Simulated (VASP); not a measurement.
# Al2Pt (Fm-3m) in VASP: notebook

Aim: see how the results for Al2Pt move with the level of theory and the settings. Levels: r2SCAN, r2SCAN+U. Tasks: single point.

Everything below comes from runs of VASP 6.6.1. Logs are shortened: lines on timing, memory, paths and dates and some standing lists are left out, and cuts for length are marked.

## Step 1: The cell of the first run

It takes space group Fm-3m (No. 225, cubic). Conventional cell: a = 5.845 Å, b = 5.845 Å, c = 5.845 Å, α = 90.00°, β = 90.00°, γ = 90.00°. Within 3.3 Å of Pt (site symmetry m-3m) lie 8 Al at 2.53 Å. Within 3.3 Å of Al (site symmetry -43m) lie 4 Pt at 2.53 Å and 6 Al at 2.92 Å.

## Step 2: Single point, r2SCAN, collinear spin

File POSCAR:

```
Al2Pt
1.0
    0.0000000000      2.9226190000      2.9226190000
    2.9226190000      0.0000000000      2.9226190000
    2.9226190000      2.9226190000      0.0000000000
Pt Al
1 2
Direct
    0.0000000000      0.0000000000      0.0000000000
    0.2500000000      0.2500000000      0.2500000000
    0.7500000000      0.7500000000      0.7500000000
```

File INCAR.step1:

```
SYSTEM = Al2Pt
PREC = Accurate ; ENCUT = 550
ISMEAR = -1 ; SIGMA = 0.1
LREAL = .False. ; LASPH = .True.
NELM = 200 ; ISPIN = 2
MAGMOM = 0.2 0.2 0.2 ; LMAXMIX = 4
NBANDS = 19 ; GGA = PE
ALGO = Normal ; EDIFF = 1E-5
LWAVE = .True. ; LCHARG = .False.
GGA_COMPAT = .False.
```

File INCAR.step2:

```
SYSTEM = Al2Pt
PREC = Accurate ; ENCUT = 550
EDIFF = 1E-6 ; ISMEAR = -1
SIGMA = 0.1 ; LREAL = .False.
LASPH = .True. ; NELM = 200
ALGO = Normal ; ISIF = 2
LWAVE = .False. ; LCHARG = .True.
ISPIN = 2 ; MAGMOM = 0.2 0.2 0.2
LORBIT = 11 ; LMAXMIX = 4
METAGGA = R2SCAN ; LMIXTAU = .True.
LELF = .True. ; LVHAR = .True.
NBANDS = 19 ; ISTART = 1
GGA_COMPAT = .False.
```

File KPOINTS:

```
regular mesh
0
Gamma
  5 5 5
  0 0 0
```

Potentials or basis: VASP PAW PBE potentials, release 64 (Pt, Al).

Run with:

```console
$ cat potpaw_PBE.64/Pt/POTCAR potpaw_PBE.64/Al/POTCAR > POTCAR
$ cp INCAR.step1 INCAR
$ mpirun -np 1 vasp_std > vasp.out
$ cp INCAR.step2 INCAR
$ mpirun -np 1 vasp_std > vasp.out
```

OUTCAR:

```text
SYSTEM = Al2Pt
   PREC = Accurate
   ENCUT = 550
   EDIFF = 1E-6
   ISMEAR = -1
   LREAL = .False.
   LASPH = .True.
   NELM = 200
   ISIF = 2
   ISPIN = 2
   LORBIT = 11
   METAGGA = R2SCAN
   ISTART = 1

 ion  position               nearest neighbor table
   1  0.000  0.000  0.000-   3 2.53   3 2.53   3 2.53   2 2.53   2 2.53   2 2.53   3 2.53   2 2.53

   2  0.250  0.250  0.250-   1 2.53   1 2.53   1 2.53   1 2.53   3 2.92   3 2.92   3 2.92   3 2.92
                             3 2.92   3 2.92
   3  0.750  0.750  0.750-   1 2.53   1 2.53   1 2.53   1 2.53   2 2.92   2 2.92   2 2.92   2 2.92
                             2 2.92   2 2.92

  LATTYP: Found a face centered cubic cell.
 ALAT       =     5.8452380000

  Lattice vectors:

 A1 = (   0.0000000000,   2.9226190000,   2.9226190000)
 A2 = (   2.9226190000,   0.0000000000,   2.9226190000)
 A3 = (   2.9226190000,   2.9226190000,   0.0000000000)

Analysis of symmetry for initial positions (statically):
=====================================================================
 Subroutine PRICEL returns:
 Original cell was already a primitive cell.

 Routine SETGRP: Setting up the symmetry group for a
 face centered cubic supercell.

 Subroutine GETGRP returns: Found 48 space group operations
 (whereof 48 operations were pure point group operations)
 out of a pool of 48 trial point group operations.

The static configuration has the point symmetry O_h .

Analysis of symmetry for dynamics (positions and initial velocities):
=====================================================================
 Subroutine PRICEL returns:
 Original cell was already a primitive cell.

 Routine SETGRP: Setting up the symmetry group for a
 face centered cubic supercell.

 Subroutine GETGRP returns: Found 48 space group operations
 (whereof 48 operations were pure point group operations)
 out of a pool of 48 trial point group operations.

The dynamic configuration has the point symmetry O_h .

Analysis of structural, dynamic, and magnetic symmetry:
=====================================================================
 Subroutine PRICEL returns:
 Original cell was already a primitive cell.

 Routine SETGRP: Setting up the symmetry group for a
 face centered cubic supercell.

 Subroutine GETGRP returns: Found 48 space group operations
 (whereof 48 operations were pure point group operations)
 out of a pool of 48 trial point group operations.

The overall configuration has the point symmetry O_h .

 Subroutine INISYM returns: Found 48 space group operations
 (whereof 48 operations are pure point group operations),
 and found     1 'primitive' translations

----------------------------------------------------------------------------------------

                                     Primitive cell

  volume of cell :      49.9283

  direct lattice vectors                    reciprocal lattice vectors
     0.000000000  2.922619000  2.922619000    -0.171079433  0.171079433  0.171079433
     2.922619000  0.000000000  2.922619000     0.171079433 -0.171079433  0.171079433
     2.922619000  2.922619000  0.000000000     0.171079433  0.171079433 -0.171079433

  length of vectors
     4.133207427  4.133207427  4.133207427     0.296318269  0.296318269  0.296318269

  position of ions in fractional coordinates (direct lattice)
     0.000000000  0.000000000  0.000000000
     0.250000000  0.250000000  0.250000000
     0.750000000  0.750000000  0.750000000

  ion indices of the primitive-cell ions
   primitive index   ion index
                 1           1
                 2           2
                 3           3

----------------------------------------------------------------------------------------

 KPOINTS: regular mesh

Automatic generation of k-mesh.
 Grid dimensions read from file:
 generate k-points for:    5    5    5

 Generating k-lattice:

  Cartesian coordinates                     Fractional coordinates (reciprocal lattice)
    -0.034215887  0.034215887  0.034215887     0.200000000  0.000000000  0.000000000
     0.034215887 -0.034215887  0.034215887     0.000000000  0.200000000  0.000000000
     0.034215887  0.034215887 -0.034215887     0.000000000  0.000000000  0.200000000

  Length of vectors
     0.059263654  0.059263654  0.059263654

  Shift w.r.t. Gamma in fractional coordinates (k-lattice)
     0.000000000  0.000000000  0.000000000

 Subroutine IBZKPT returns following result:
 ===========================================

 Found     10 irreducible k-points:

 Following reciprocal coordinates:
            Coordinates               Weight
  0.000000  0.000000  0.000000      1.000000
  0.200000  0.000000  0.000000      8.000000
  0.400000  0.000000  0.000000      8.000000
  0.200000  0.200000  0.000000      6.000000
  0.400000  0.200000  0.000000     24.000000
 -0.400000  0.200000  0.000000     24.000000
 -0.200000  0.200000  0.000000     12.000000
  0.400000  0.400000  0.000000      6.000000
 -0.400000  0.400000  0.000000     12.000000
 -0.400000  0.400000  0.200000     24.000000
   k-points           NKPTS =     10   k-points in BZ     NKDIM =     10   number of bands    NBANDS=     19
   number of dos      NEDOS =    301   number of ions     NIONS =      3
   total plane-waves  NPLWV =  32768
   dimension x,y,z NGX =    32 NGY =   32 NGZ =   32
   dimension x,y,z NGXF=    64 NGYF=   64 NGZF=   64
   ions per type =               1   2
   NGX,Y,Z   is equivalent  to a cutoff of  12.87, 12.87, 12.87 a.u.
   NGXF,Y,Z  is equivalent  to a cutoff of  25.74, 25.74, 25.74 a.u.
 SYSTEM =  Al2Pt
   PREC   = accura    normal or accurate (medium, high low for compatibility)
   ISTART =      1    job   : 0-new  1-cont  2-samecut
   ICHARG =      0    charge: 1-file 2-atom 10-const
   ISPIN  =      2    spin polarized calculation?
   LNONCOLLINEAR =      F non collinear calculations
   LSORBIT =      F    spin-orbit coupling
   LASPH  =      T    aspherical Exc in radial PAW
   ENCUT  =  550.0 eV  40.42 Ry    6.36 a.u.   7.90  7.90  7.90*2*pi/ulx,y,z
   NELM   =    200;   NELMIN=  2; NELMDL=  0     # of ELM steps
   EDIFF  = 0.1E-05   stopping-criterion for ELM
   LREAL  =      F    real-space projection
   EDIFFG = 0.1E-04   stopping-criterion for IOM
   NSW    =      0    number of steps for IOM
   IBRION =     -1    ionic relax: 0-MD 1-quasi-New 2-CG
   NFREE  =      0    steps in history (QN), initial steepest desc. (CG)
   ISIF   =      2    stress and relaxation
   ISYM   =      2    0-nonsym 1-usesym 2-fastsym
   POTIM  = 0.5000    time-step for ionic-motion
   TEBEG  =    0.0;   TEEND  =   0.0 temperature during run
   PSTRESS=    0.0 pullay stress
   NELECT =      16.0000    total number of electrons
   NUPDOWN=      -1.0000    fix difference up-down
   EMIN   =  10.00;   EMAX   =-10.00  energy-range for DOS
   EFERMI =   0.00;   METHOD = LEGACY
   ISMEAR =    -1;   SIGMA  =   0.10  broadening in eV -4-tet -1-fermi 0-gaus
   EFERMI_NEDOS =   21; number of points for ismear=-14 and -15
   IALGO  =     38    algorithm
   IMIX   =      4    mixing-type and parameters
     AMIX     =   0.40;   BMIX     =  1.00
     AMIX_MAG =   1.60;   BMIX_MAG =  1.00
  volume/ion in A,a.u.               =      16.64       112.31
  Fermi-wavevector in a.u.,A,eV,Ry     =   1.120296  2.117052 17.076158  1.255062
  Thomas-Fermi vector in A             =   2.256941
   LORBIT       =     11    0 simple, 1 ext, 2 COOP (PROOUT), +10 PAW based schemes
   METAGGA = R2SCAN    functional components
   LHFCALC =     F    Hartree Fock is set to
   AEXX    =    0.0000 exact exchange contribution
   IVDW    =     0    specifies the selected vdW correction
   LEPSILON=     F    determine dielectric tensor
   LRPA    =     F    only Hartree local field effects (RPA)
 spin polarized calculation
  energy-cutoff  :      550.00
  volume of cell :       49.93
 maximum number of plane-waves:      1476
   NGX = 15   NGY = 15   NGZ = 15

 number of electron      15.9999999 magnetization      -0.0000111

 number of electron      15.9999999 magnetization       0.0000044

 Free energy of the ion-electron system (eV)
  ---------------------------------------------------
  ext. energy  EPLUGINS =         0.00000000
  ---------------------------------------------------
  free energy    TOTEN  =       -67.84673414 eV

  energy without entropy =      -67.78815230  energy(sigma->0) =      -67.81744322

 E-fermi :   8.3110     XC(G=0): -11.6176

 val. band max:        7.8657289955   @ k =  -0.2000   0.2000   0.0000
 cond. band min:       8.3155867687   @ k =   0.4000   0.2000   0.0000
 fundamental gap:      0.4498577732
 Fermi energy:         8.3110448616

 spin component 1

 k-point     1 :       0.0000    0.0000    0.0000
  band No.  band energies     occupation
      1      -2.8001      1.00000
      2       2.6859      1.00000
      3       2.6859      1.00000
      4       2.6859      1.00000
      5       4.1426      1.00000
      6       4.1426      1.00000
[... 11 lines left out ...]
     18      18.1872      0.00000
     19      18.1872      0.00000
[... 180 lines left out ...]
      2       1.7930      1.00000
      3       2.7342      1.00000
      4       3.4368      1.00000
      5       3.8452      1.00000
      6       4.2141      1.00000
[... 11 lines left out ...]
     18      22.9557      0.00000
     19      23.5140      0.00000
 Fermi energy:         8.3110448616

 spin component 2

 k-point     1 :       0.0000    0.0000    0.0000
  band No.  band energies     occupation
      1      -2.8001      1.00000
      2       2.6859      1.00000
      3       2.6859      1.00000
      4       2.6859      1.00000
      5       4.1426      1.00000
      6       4.1426      1.00000
[... 11 lines left out ...]
     18      18.1872      0.00000
     19      18.1872      0.00000
[... 181 lines left out ...]
      3       2.7342      1.00000
      4       3.4368      1.00000
      5       3.8452      1.00000
      6       4.2141      1.00000
[... 11 lines left out ...]
     18      22.9557      0.00000
     19      23.5140      0.00000

------------------------ aborting loop because EDIFF is reached ----------------------------------------

  FORCE on cell =-STRESS in cart. coord.  units (eV):
  Direction    XX          YY          ZZ          XY          YZ          ZX
  --------------------------------------------------------------------------------------
  -------------------------------------------------------------------------------------
  Total        1.4288746      1.4288746      1.4288746     -0.0000000      0.0000000     -0.0000000
  in kB       45.8519799     45.8519799     45.8519799     -0.0000000      0.0000000     -0.0000000
  external PRESSURE =      45.8519799 kB  Pullay stress =       0.0000000 kB

 VOLUME and BASIS-vectors are now :
 -----------------------------------------------------------------------------
  energy-cutoff  :      550.00
  volume of cell :       49.93
      direct lattice vectors                 reciprocal lattice vectors
     0.000000000  2.922619000  2.922619000    -0.171079433  0.171079433  0.171079433
     2.922619000  0.000000000  2.922619000     0.171079433 -0.171079433  0.171079433
     2.922619000  2.922619000  0.000000000     0.171079433  0.171079433 -0.171079433

 POSITION                                       TOTAL-FORCE (eV/Angst)
 -----------------------------------------------------------------------------------
      0.00000      0.00000      0.00000         0.000000      0.000000      0.000000
      1.46131      1.46131      1.46131         0.000000      0.000000      0.000000
      4.38393      4.38393      4.38393        -0.000000     -0.000000     -0.000000
 -----------------------------------------------------------------------------------
    total drift:                                0.000000     -0.000000      0.000000

  FREE ENERGIE OF THE ION-ELECTRON SYSTEM (eV)
  ---------------------------------------------------
  free  energy   TOTEN  =       -67.8467341422 eV

  energy  without entropy=      -67.7881522973  energy(sigma->0) =      -67.81744322

 total charge

# of ion       s       p       d       tot
------------------------------------------
    1        0.846   0.774   8.189   9.809
    2        0.402   0.389   0.000   0.791
    3        0.402   0.389   0.000   0.791
--------------------------------------------------
tot          1.649   1.552   8.189  11.391

 magnetization (x)

# of ion       s       p       d       tot
------------------------------------------
    1        0.000   0.000   0.000   0.000
    2       -0.000   0.000   0.000   0.000
    3       -0.000   0.000   0.000   0.000
--------------------------------------------------
tot         -0.000   0.000   0.000   0.000
```

Run time: 86 s. Hardware: 1 thread of Intel Xeon 8481C, shared host; peak memory 0.22 GiB.

What came out:

```
Free energy                                           : -67.8467 eV
Pressure                                              : 4.6 GPa
Band gap on the k mesh                                : zero (filled and empty bands overlap)
Net moment                                            : 0.00 μB per cell
Valence electrons inside the program's atomic spheres : Pt 9.81; Al 0.79
```

Levels at points of the mesh, in eV from the Fermi level:
Spin up:
```csv
k point,band 4,band 5,band 6,band 7,band 8,band 9,band 10,band 11
"(0.00, 0.00, 0.00)",-5.63,-4.17,-4.17,3.82,3.88,3.88,3.88,5.86
```
Spin down:
```tsv
k point	band 3	band 4	band 5	band 6	band 7	band 8	band 9	band 10	band 11	band 12
(0.00, 0.00, 0.00)	-5.63	-5.63	-4.17	-4.17	3.82	3.88	3.88	3.88	5.86	5.86
```

Caveat: the k points lie up to 0.37 Å⁻¹ apart, too coarse for converged energies and pressures of a metal; the PAW data sets were made with another functional, which shifts forces and pressure a little; spin-orbit coupling is left out, which moves the levels of the heavy elements.

## Step 3: Single point, r2SCAN+U

POSCAR is that of step 2.

File INCAR.step1:

```
PREC = Accurate ; ENCUT = 550
ISMEAR = -1 ; SIGMA = 0.1
LREAL = False ; LASPH = True
NELM = 200 ; LMAXMIX = 4
LDAU = True ; LDAUTYPE = 2
LDAUL = 2 -1 ; LDAUU = 6 0
LDAUJ = 0 0 ; NBANDS = 15
GGA = PE ; ALGO = Normal
EDIFF = 1E-5 ; LWAVE = True
LCHARG = False ; GGA_COMPAT = False
```

File INCAR.step2:

```
PREC = Accurate ; ENCUT = 550
EDIFF = 1E-6 ; ISMEAR = -1
SIGMA = 0.1 ; LREAL = False
LASPH = True ; NELM = 200
ALGO = Normal ; ISIF = 2
LWAVE = False ; LCHARG = False
LMAXMIX = 4 ; LDAU = True
LDAUTYPE = 2 ; LDAUL = 2 -1
LDAUU = 6 0 ; LDAUJ = 0 0
LDAUPRINT = 1 ; METAGGA = R2SCAN
LMIXTAU = True ; NBANDS = 15
ISTART = 1 ; GGA_COMPAT = False
```

File KPOINTS:

```
Automatic mesh
0
Gamma
  5 5 5
```

Potentials or basis: VASP PAW PBE potentials, release 64 (Pt, Al).

Run with:

```console
$ cat potpaw_PBE.64/Pt/POTCAR potpaw_PBE.64/Al/POTCAR > POTCAR
$ cp INCAR.step1 INCAR
$ mpirun -np 1 vasp_std > vasp.out
$ cp INCAR.step2 INCAR
$ mpirun -np 1 vasp_std > vasp.out
```

It took 28 s on 1 thread of Intel Xeon 8481C, shared host; peak memory 0.19 GiB.

It converged, with:

* Free energy: -64.0734 eV
* Pressure: -1.4 GPa
* Band gap on the k mesh: zero (bands 8 and 9 overlap by 5.49 eV)

Levels at points of the mesh, in eV from the Fermi level:
| k point | band 4 | band 5 | band 6 | band 7 | band 8 | band 9 | band 10 | band 11 |
| --- | --- | --- | --- | --- | --- | --- | --- | --- |
| (0.00, 0.00, 0.00) | -6.72 | -5.50 | -5.50 | 3.87 | 4.18 | 4.18 | 4.18 | 5.42 |

Eigenvalues of the final occupation matrices:
```
    site  spin  trace               eigenvalues
site 1 d     1   4.42  0.88 0.88 0.88 0.90 0.90
site 1 d     2   4.42  0.88 0.88 0.88 0.90 0.90
```

Caveat: the k points lie up to 0.37 Å⁻¹ apart, too coarse for converged energies and pressures of a metal; the PAW data sets were made with another functional, which shifts forces and pressure a little; spin-orbit coupling is left out, which moves the levels of the heavy elements; U without spin polarisation on a metal has little footing; the U is typed as a test and isn't derived for this compound.

The gap in the log of VASP goes by the Fermi energy; the results here count the filled bands.